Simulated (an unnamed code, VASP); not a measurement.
**One calculation of TiO2, two programs**

Contents of POSCAR:

```
TiO2
1.0
   -1.8983179345      1.8983179345      4.8307008956
    1.8983179345     -1.8983179345      4.8307008956
    1.8983179345      1.8983179345     -4.8307008956
Ti O
2 4
Direct
    0.0000000000      0.0000000000      0.0000000000
    0.7500000000      0.2500000000      0.5000000000
    0.2752538026      0.2061136456      0.0691401570
    1.0252538026      0.4561136456      0.5691401570
    0.6130265114      0.0438863544      0.5691401570
    0.8630265114      0.7938863544      0.0691401570
```

File INCAR.step1:

```
SYSTEM = TiO2
PREC = Accurate ; ENCUT = 520
ISMEAR = 0 ; SIGMA = 0.05
LREAL = .False. ; LASPH = .True.
NELM = 150 ; LMAXMIX = 4
LDAU = .True. ; LDAUTYPE = 2
LDAUL = 2 -1 ; LDAUU = 4 0
LDAUJ = 0 0 ; NBANDS = 33
GGA = PE ; ALGO = Normal
EDIFF = 1E-4 ; LWAVE = .True.
LCHARG = .False.
```

Contents of INCAR.step2:

```
SYSTEM = TiO2
PREC = Accurate ; ENCUT = 520
EDIFF = 1E-6 ; ISMEAR = 0
SIGMA = 0.05 ; LREAL = .False.
LASPH = .True. ; NELM = 150
ALGO = Normal ; ISIF = 2
LWAVE = .False. ; LCHARG = .False.
LMAXMIX = 4 ; LDAU = .True.
LDAUTYPE = 2 ; LDAUL = 2 -1
LDAUU = 4 0 ; LDAUJ = 0 0
LDAUPRINT = 1 ; METAGGA = R2SCAN
LMIXTAU = .True. ; NBANDS = 33
ISTART = 1
```

File KPOINTS:

```
regular mesh
0
Gamma
  8 8 8
  0 0 0
```

Input for the unnamed code:

```yaml
crystal:
  lattice:
    - [-1.8983179345, 1.8983179345, 4.8307008956]
    - [1.8983179345, -1.8983179345, 4.8307008956]
    - [1.8983179345, 1.8983179345, -4.8307008956]
  atoms:
    - { symbol: Ti, position: [0.0, 0.0, 0.0] }
    - { symbol: Ti, position: [0.75, 0.25, 0.5] }
    - { symbol: O, position: [0.2752538026, 0.2061136456, 0.069140157] }
    - { symbol: O, position: [1.0252538026, 0.4561136456, 0.569140157] }
    - { symbol: O, position: [0.6130265114, 0.0438863544, 0.569140157] }
    - { symbol: O, position: [0.8630265114, 0.7938863544, 0.069140157] }
basis:
  ecutwfc: 500
kpoints:
  mp_grid: { grid: [8, 8, 8] }
hamiltonian:
  xc: r2scan
  hubbard: { sites: [{ species: Ti, l: d, u_eff: 4.0 }] }
scf:
  occupations: { method: gaussian, width: 0.05 }
output:
  forces: true
  stress: true
  eigenvalues: true
```

Change from the starting cell: all O atoms moved +0.263 Å, as atom 3 along Cartesian [0 1 0].

Alike in both runs: task single point; functional r2SCAN; k mesh 8 × 8 × 8; occupations gaussian, width 0.05 eV; no spin polarisation; Hubbard terms Ti d U = 4.0 eV.

|  | VASP | unnamed code |
| --- | --- | --- |
| version | VASP 6.6.1 | unnamed code |
| potentials or method | VASP PAW PBE potentials, release 64 (Ti_sv, O) | scalar-relativistic, plane waves, PAW |
| plane-wave cutoff (eV) | 520 | 500 |
| valence electrons in the cell | 48 | 48 |

The unnamed code gave:

| Item | Value |
| --- | --- |
| gap on the k mesh at the Fermi level (eV) | 3.52 |
| least direct gap on the mesh (eV) | 3.68 |
| pressure (GPa) | 8.6 |
| traceless stress, the component that is largest in VASP (GPa) | 16.06 |
| rms of the force components (eV/Å) | 1.729 |

Problem. Estimate VASP's values.

Solution. gap on the k mesh at the Fermi level (eV): 3.56; least direct gap on the mesh (eV): 3.71; pressure (GPa): 14.3; traceless stress, the component that is largest in VASP (GPa): 18.95; rms of the force components (eV/Å): 2.243.

VASP's potentials were made for PBE, not for r2SCAN. The programs project onto different local orbitals, so the same U acts differently, and such runs can settle in different states. Atom by atom the forces differ by 0.531 eV/Å (rms over components).

Run times:

|  | unnamed code | VASP |
| --- | --- | --- |
| wall time | 51 s | not given |
| run on | 1 thread | 1 core |
| processor | Intel Xeon Platinum 8488C (Sapphire Rapids) | Intel Xeon 8259CL |
| launch command | `dft run input.yaml --threads 1 --pin off --max-ram 2560MiB --backend cpu --events-out ev --progress --plain --runs-dir out` | `mpirun -np 1 vasp_std > vasp.out` |

Each time is that of a single run on a shared host, so it is rough. A run may also have computed things that aren't shown. The unnamed code was a development build. These times show the scale of the cost.
